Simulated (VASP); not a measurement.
A run of VASP 6.6.1 is set up as follows.

POSCAR

```
Cu
1.0
   -1.4427933200      1.4427933200      1.3760814500
    1.4427933200     -1.4427933200      1.3760814500
    1.4427933200      1.4427933200     -1.3760814500
Cu
1
Direct
    0.0000000000      0.0000000000      0.0000000000
```

INCAR.step1

```
SYSTEM = Cu
  ALGO = Normal
  EDIFF = 1E-4
  ENCUT = 520
  GGA = PE
  ISMEAR = 0
  LASPH = .TRUE.
  LCHARG = .FALSE.
  LREAL = .FALSE.
  LWAVE = .TRUE.
  NBANDS = 12
  NELM = 80
  PREC = Accurate
  SIGMA = 0.01
```

The input INCAR.step2:

```
SYSTEM = Cu
  ALGO = Normal
  EDIFF = 1E-7
  ENCUT = 520
  ISIF = 2
  ISMEAR = 0
  ISTART = 1
  LASPH = .TRUE.
  LCHARG = .FALSE.
  LMIXTAU = .TRUE.
  LREAL = .FALSE.
  LWAVE = .FALSE.
  METAGGA = R2SCAN
  NBANDS = 12
  NELM = 80
  PREC = Accurate
  SIGMA = 0.01
```

KPOINTS

```
k-points
0
G
  20 20 20
  0 0 0
```

Potentials or basis: VASP PAW PBE potentials, release 64 (Cu).

Run with:

```sh
$ cat potpaw_PBE.64/Cu/POTCAR > POTCAR
$ cp INCAR.step1 INCAR
$ mpirun -np 1 vasp_std > vasp.out
$ cp INCAR.step2 INCAR
$ mpirun -np 1 vasp_std > vasp.out
```

(1) What does it give for the pressure?

(2) Predict the band gap on the k mesh.

Answers

(1) 0.9 GPa.

(2) zero (an odd number of electrons rules out a gap without spin polarisation).

Caveat: the PAW data sets were made with another functional, which shifts forces and pressure a little.

The r2SCAN single point behind this took 4.5 min on one MPI rank of Intel Xeon Platinum 8259CL (Skylake/Cascade Lake). The host was shared with other jobs.
